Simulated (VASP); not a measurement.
Here is a VASP 6.6.1 calculation.

The input INCAR:

```
  PREC = Accurate
  ENCUT = 500
  EDIFF = 1E-6
  ISMEAR = -1
  SIGMA = 0.03
  LREAL = F
  LASPH = T
  NELM = 120
  ALGO = Normal
  ISIF = 2
  LWAVE = F
  LCHARG = F
  GGA = PS
  NBANDS = 11
  GGA_COMPAT = F
```

KPOINTS

```
regular mesh
0
Gamma
  9 9 9
```

The input POSCAR:

```
HBr
1.0
    0.0000000000      2.1609925994      2.3230670443
    2.1284244485      0.0000000000      2.3230670443
    2.1284244485      2.1609925994      0.0000000000
H Br
1 1
Direct
    0.0000000000      0.0000000000      0.0000000000
    0.5000000000      0.5000000000      0.5000000000
```

Potentials or basis: VASP PAW PBE potentials, release 64 (H, Br).

Command:

```console
$ cat potpaw_PBE.64/H/POTCAR potpaw_PBE.64/Br/POTCAR > POTCAR
$ mpirun -np 1 vasp_std > vasp.out
```

What does it give for the pressure?

20.6 GPa.

What does it give for the band gap on the k mesh?

Zero (bands 4 and 5 overlap by 2.96 eV).

Stress tensor (GPa, compression positive):
```
15.61  0.00  0.00
 0.00 20.27  0.00
 0.00  0.00 25.88
```

Caveat: the stress differs along the axes, from 16 to 26 GPa; the PAW data sets were made with another functional, which shifts forces and pressure a little.

The PBEsol single point behind this (2 atoms in its input) took 13 s of wall time on one MPI rank of Intel Xeon 8481C. The host was shared, so the time is rough.
